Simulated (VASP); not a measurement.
# TaTi4 (P4/mmm) in VASP: single point with PBE

Aim: the single point of TaTi4 with PBE.

Everything below comes from runs of VASP 6.6.1. Logs are shortened: lines on timing, memory, paths and dates and some standing lists are left out, and cuts for length are marked.

**1. The cell of the first run**

The structure is tetragonal, space group P4/mmm (No. 123). Conventional cell: a = 3.787 Å, b = 3.787 Å, c = 6.862 Å, α = 90.00°, β = 90.00°, γ = 90.00°. Ti (site symmetry 2mm) has 5 Ti at 2.68 to 2.83 Å and 2 Ta at 2.76 Å within 3.5 Å. Ta (site symmetry 4/mmm) has 8 Ti at 2.76 Å within 3.6 Å.

The cell was generated, and may not be a known phase.

**2. Single point, PBE**

Contents of INCAR:

```
SYSTEM = TaTi4
ALGO = Normal
EDIFF = 1E-6
ENCUT = 500
GGA = PE
GGA_COMPAT = .FALSE.
ISIF = 2
ISMEAR = 0
LASPH = .TRUE.
LCHARG = .FALSE.
LREAL = .FALSE.
LWAVE = .FALSE.
NBANDS = 38
NELM = 120
PREC = Accurate
SIGMA = 0.2
```

Contents of KPOINTS:

```
k-points
0
G
  4 4 3
  0 0 0
```

Contents of POSCAR:

```
TaTi4
1.0
    3.7869614228      0.0000000000      0.0000000000
    0.0000000000      3.7869614228      0.0000000000
    0.0000000000      0.0000000000      6.8619678626
Ti Ta
4 1
Direct
    0.0000000000      0.5000000000      0.7935812302
    0.5000000000      0.0000000000      0.7935812302
    0.0000000000      0.5000000000      0.2064187698
    0.5000000000      0.0000000000      0.2064187698
    0.5000000000      0.5000000000      0.5000000000
```

Potentials or basis: VASP PAW PBE potentials, release 64 (Ti_sv, Ta_pv).

The run is started by

```console
$ cat potpaw_PBE.64/Ti_sv/POTCAR potpaw_PBE.64/Ta_pv/POTCAR > POTCAR
$ mpirun -np 1 vasp_std > vasp.out
```

OUTCAR:

```text
SYSTEM = TaTi4
   EDIFF = 1E-6
   ENCUT = 500
   GGA = PE
   ISIF = 2
   ISMEAR = 0
   LASPH = .TRUE.
   LREAL = .FALSE.
   NELM = 120
   PREC = Accurate

 ion  position               nearest neighbor table
   1  0.000  0.500  0.794-   2 2.68   2 2.68   2 2.68   2 2.68   5 2.76   5 2.76   3 2.83
   2  0.500  0.000  0.794-   1 2.68   1 2.68   1 2.68   1 2.68   5 2.76   5 2.76   4 2.83
   3  0.000  0.500  0.206-   4 2.68   4 2.68   4 2.68   4 2.68   5 2.76   5 2.76   1 2.83
   4  0.500  0.000  0.206-   3 2.68   3 2.68   3 2.68   3 2.68   5 2.76   5 2.76   2 2.83
   5  0.500  0.500  0.500-   1 2.76   2 2.76   3 2.76   4 2.76   2 2.76   4 2.76   1 2.76   3 2.76

  LATTYP: Found a simple tetragonal cell.
 ALAT       =     3.7869614228
 C/A-ratio  =     1.8119983534

  Lattice vectors:

 A1 = (   3.7869614228,   0.0000000000,   0.0000000000)
 A2 = (   0.0000000000,   3.7869614228,   0.0000000000)
 A3 = (   0.0000000000,   0.0000000000,   6.8619678626)

Analysis of symmetry for initial positions (statically):
=====================================================================
 Subroutine PRICEL returns:
 Original cell was already a primitive cell.

 Routine SETGRP: Setting up the symmetry group for a
 simple tetragonal supercell.

 Subroutine GETGRP returns: Found 16 space group operations
 (whereof 16 operations were pure point group operations)
 out of a pool of 16 trial point group operations.

The static configuration has the point symmetry D_4h.

Analysis of symmetry for dynamics (positions and initial velocities):
=====================================================================
 Subroutine PRICEL returns:
 Original cell was already a primitive cell.

 Routine SETGRP: Setting up the symmetry group for a
 simple tetragonal supercell.

 Subroutine GETGRP returns: Found 16 space group operations
 (whereof 16 operations were pure point group operations)
 out of a pool of 16 trial point group operations.

The dynamic configuration has the point symmetry D_4h.

 Subroutine INISYM returns: Found 16 space group operations
 (whereof 16 operations are pure point group operations),
 and found     1 'primitive' translations

----------------------------------------------------------------------------------------

                                     Primitive cell

  volume of cell :      98.4080

  direct lattice vectors                    reciprocal lattice vectors
     3.786961423  0.000000000  0.000000000     0.264063952  0.000000000  0.000000000
     0.000000000  3.786961423  0.000000000     0.000000000  0.264063952  0.000000000
     0.000000000  0.000000000  6.861967863     0.000000000  0.000000000  0.145730790

  length of vectors
     3.786961423  3.786961423  6.861967863     0.264063952  0.264063952  0.145730790

  position of ions in fractional coordinates (direct lattice)
     0.000000000  0.500000000  0.793581230
     0.500000000  0.000000000  0.793581230
     0.000000000  0.500000000  0.206418770
     0.500000000  0.000000000  0.206418770
     0.500000000  0.500000000  0.500000000

  ion indices of the primitive-cell ions
   primitive index   ion index
                 1           1
                 2           2
                 3           3
                 4           4
                 5           5

----------------------------------------------------------------------------------------

 KPOINTS: k-points

Automatic generation of k-mesh.
 Grid dimensions read from file:
 generate k-points for:    4    4    3

 Generating k-lattice:

  Cartesian coordinates                     Fractional coordinates (reciprocal lattice)
     0.066015988  0.000000000  0.000000000     0.250000000  0.000000000  0.000000000
     0.000000000  0.066015988  0.000000000     0.000000000  0.250000000  0.000000000
     0.000000000  0.000000000  0.048576930     0.000000000  0.000000000  0.333333333

  Length of vectors
     0.066015988  0.066015988  0.048576930

  Shift w.r.t. Gamma in fractional coordinates (k-lattice)
     0.000000000  0.000000000  0.000000000

 Subroutine IBZKPT returns following result:
 ===========================================

 Found     12 irreducible k-points:

 Following reciprocal coordinates:
            Coordinates               Weight
  0.000000  0.000000  0.000000      1.000000
  0.250000  0.000000  0.000000      4.000000
  0.500000  0.000000  0.000000      2.000000
  0.250000  0.250000  0.000000      4.000000
  0.500000  0.250000  0.000000      4.000000
  0.500000  0.500000  0.000000      1.000000
  0.000000  0.000000  0.333333      2.000000
  0.250000  0.000000  0.333333      8.000000
  0.500000  0.000000  0.333333      4.000000
  0.250000  0.250000  0.333333      8.000000
  0.500000  0.250000  0.333333      8.000000
  0.500000  0.500000  0.333333      2.000000
   k-points           NKPTS =     12   k-points in BZ     NKDIM =     12   number of bands    NBANDS=     38
   number of dos      NEDOS =    301   number of ions     NIONS =      5
   total plane-waves  NPLWV =  39200
   dimension x,y,z NGX =    28 NGY =   28 NGZ =   50
   dimension x,y,z NGXF=    56 NGYF=   56 NGZF=  100
   ions per type =               4   1
   NGX,Y,Z   is equivalent  to a cutoff of  12.29, 12.29, 12.11 a.u.
   NGXF,Y,Z  is equivalent  to a cutoff of  24.58, 24.58, 24.23 a.u.
 SYSTEM =  TaTi4
   PREC   = accura    normal or accurate (medium, high low for compatibility)
   ISTART =      0    job   : 0-new  1-cont  2-samecut
   ICHARG =      2    charge: 1-file 2-atom 10-const
   ISPIN  =      1    spin polarized calculation?
   LNONCOLLINEAR =      F non collinear calculations
   LSORBIT =      F    spin-orbit coupling
   LASPH  =      T    aspherical Exc in radial PAW
   ENCUT  =  500.0 eV  36.75 Ry    6.06 a.u.   6.90  6.90 12.51*2*pi/ulx,y,z
   NELM   =    120;   NELMIN=  2; NELMDL= -5     # of ELM steps
   EDIFF  = 0.1E-05   stopping-criterion for ELM
   LREAL  =      F    real-space projection
   EDIFFG = 0.1E-04   stopping-criterion for IOM
   NSW    =      0    number of steps for IOM
   IBRION =     -1    ionic relax: 0-MD 1-quasi-New 2-CG
   NFREE  =      0    steps in history (QN), initial steepest desc. (CG)
   ISIF   =      2    stress and relaxation
   ISYM   =      2    0-nonsym 1-usesym 2-fastsym
   POTIM  = 0.5000    time-step for ionic-motion
   TEBEG  =    0.0;   TEEND  =   0.0 temperature during run
   PSTRESS=    0.0 pullay stress
   NELECT =      59.0000    total number of electrons
   NUPDOWN=      -1.0000    fix difference up-down
   EMIN   =  10.00;   EMAX   =-10.00  energy-range for DOS
   EFERMI =   0.00;   METHOD = LEGACY
   ISMEAR =     0;   SIGMA  =   0.20  broadening in eV -4-tet -1-fermi 0-gaus
   EFERMI_NEDOS =   21; number of points for ismear=-14 and -15
   IALGO  =     38    algorithm
   IMIX   =      4    mixing-type and parameters
     AMIX     =   0.40;   BMIX     =  1.00
     AMIX_MAG =   1.60;   BMIX_MAG =  1.00
  volume/ion in A,a.u.               =      19.68       132.82
  Fermi-wavevector in a.u.,A,eV,Ry     =   1.380433  2.608640 25.927200  1.905595
  Thomas-Fermi vector in A             =   2.505311
   LORBIT       =      0    0 simple, 1 ext, 2 COOP (PROOUT), +10 PAW based schemes
   GGA     = PE    functional components
   LHFCALC =     F    Hartree Fock is set to
   AEXX    =    0.0000 exact exchange contribution
   IVDW    =     0    specifies the selected vdW correction
   LEPSILON=     F    determine dielectric tensor
   LRPA    =     F    only Hartree local field effects (RPA)
 non-spin polarized calculation
 Gauss-broadening in eV      SIGMA  =   0.20
  energy-cutoff  :      500.00
  volume of cell :       98.41
 maximum number of plane-waves:      2540
 NGX is ok and might be reduce to    28

 number of electron      59.0000011 magnetization

 Free energy of the ion-electron system (eV)
  ---------------------------------------------------
  ext. energy  EPLUGINS =         0.00000000
  ---------------------------------------------------
  free energy    TOTEN  =       -39.46763203 eV

  energy without entropy =      -39.31313515  energy(sigma->0) =      -39.39038359

 E-fermi :   6.3787     XC(G=0): -11.0251

 val. band max:        6.3763042531   @ k =   0.5000   0.2500   0.0000
 cond. band min:       6.3987850918   @ k =   0.5000   0.0000   0.3333
 fundamental gap:      0.0224808387
 Fermi energy:         6.3787210172

 k-point     1 :       0.0000    0.0000    0.0000
  band No.  band energies     occupation
      1     -50.2156      2.00000
      2     -50.1872      2.00000
      3     -50.0107      2.00000
      4     -49.9842      2.00000
      5     -27.4732      2.00000
      6     -27.4732      2.00000
[... 30 lines left out ...]
     37       9.1185      0.00000
     38       9.1187      0.00000

 k-point     2 :       0.2500    0.0000    0.0000
  band No.  band energies     occupation
      1     -50.1854      2.00000
      2     -50.1572      2.00000
      3     -50.0405      2.00000
      4     -50.0137      2.00000
      5     -27.5098      2.00000
      6     -27.4647      2.00000
[... 30 lines left out ...]
     37       8.8564      0.00000
     38       8.9280      0.00000

 k-point     3 :       0.5000    0.0000    0.0000
  band No.  band energies     occupation
      1     -50.1130      2.00000
      2     -50.1127      2.00000
      3     -50.0853      2.00000
      4     -50.0850      2.00000
      5     -27.5458      2.00000
      6     -27.4565      2.00000
[... 30 lines left out ...]
     37       8.1575      0.00000
[... 289 lines left out ...]
 k-point    11 :       0.5000    0.2500    0.3333
  band No.  band energies     occupation
      1     -50.1119      2.00000
      2     -50.1118      2.00000
      3     -50.0845      2.00000
      4     -50.0845      2.00000
      5     -27.5325      2.00000
      6     -27.4955      2.00000
[... 30 lines left out ...]
     37       7.8930      0.00000
     38       8.1969      0.00000

 k-point    12 :       0.5000    0.5000    0.3333
  band No.  band energies     occupation
      1     -50.1109      2.00000
      2     -50.1109      2.00000
      3     -50.0837      2.00000
      4     -50.0837      2.00000
      5     -27.5337      2.00000
      6     -27.5287      2.00000
[... 30 lines left out ...]
     37       8.5332      0.00000
     38       8.6195      0.00000

------------------------ aborting loop because EDIFF is reached ----------------------------------------

  FORCE on cell =-STRESS in cart. coord.  units (eV):
  Direction    XX          YY          ZZ          XY          YZ          ZX
  --------------------------------------------------------------------------------------
  -------------------------------------------------------------------------------------
  Total       -0.2994083     -0.2994083     -0.5239110      0.0000000      0.0000000      0.0000000
  in kB       -4.8746555     -4.8746555     -8.5297770      0.0000000      0.0000000      0.0000000
  external PRESSURE =      -6.0930294 kB  Pullay stress =       0.0000000 kB

 VOLUME and BASIS-vectors are now :
 -----------------------------------------------------------------------------
  energy-cutoff  :      500.00
  volume of cell :       98.41
      direct lattice vectors                 reciprocal lattice vectors
     3.786961423  0.000000000  0.000000000     0.264063952  0.000000000  0.000000000
     0.000000000  3.786961423  0.000000000     0.000000000  0.264063952  0.000000000
     0.000000000  0.000000000  6.861967863     0.000000000  0.000000000  0.145730790

 POSITION                                       TOTAL-FORCE (eV/Angst)
 -----------------------------------------------------------------------------------
      0.00000      1.89348      5.44553        -0.000000     -0.000000      0.060641
      1.89348      0.00000      5.44553        -0.000000     -0.000000      0.060641
      0.00000      1.89348      1.41644         0.000000      0.000000     -0.060641
      1.89348      0.00000      1.41644         0.000000     -0.000000     -0.060641
      1.89348      1.89348      3.43098         0.000000     -0.000000     -0.000000
 -----------------------------------------------------------------------------------
    total drift:                                0.000000      0.000000     -0.000000

  FREE ENERGIE OF THE ION-ELECTRON SYSTEM (eV)
  ---------------------------------------------------
  free  energy   TOTEN  =       -39.4676320336 eV

  energy  without entropy=      -39.3131351499  energy(sigma->0) =      -39.39038359
```

Wall time 40 s (1 thread of Intel Xeon 8481C, shared host); peak memory 0.2 GiB.

What came out:

```
Free energy            : -39.4676 eV
Pressure               : -0.6 GPa
Largest force          : 0.061 eV/Å
Band gap on the k mesh : zero (an odd number of electrons rules out a gap without spin polarisation)
```

Forces in eV/Å, atoms in the order of the input:
```
Ti   0.000  0.000  0.061
Ti   0.000  0.000  0.061
Ti   0.000  0.000 -0.061
Ti   0.000  0.000 -0.061
Ta   0.000  0.000  0.000
```

Levels at points of the mesh, in eV from the Fermi level:
```csv
k point,band 26,band 27,band 28,band 29,band 30,band 31,band 32,band 33
"(0.00, 0.00, 0.00)",-1.24,-1.00,-0.93,-0.93,-0.79,-0.46,-0.46,2.13
"(0.50, 0.00, 0.00)",-0.85,-0.62,-0.23,-0.01,0.15,0.64,0.65,0.88
"(0.50, 0.50, 0.00)",-1.02,-0.89,-0.16,-0.16,0.23,0.28,0.70,0.70
```

Caveat: the k points lie up to 0.41 Å⁻¹ apart, too coarse for converged energies and pressures of a metal; spin-orbit coupling is left out, which moves the levels of the heavy elements.

The gap in the log of VASP goes by the Fermi energy; the results here count the filled bands.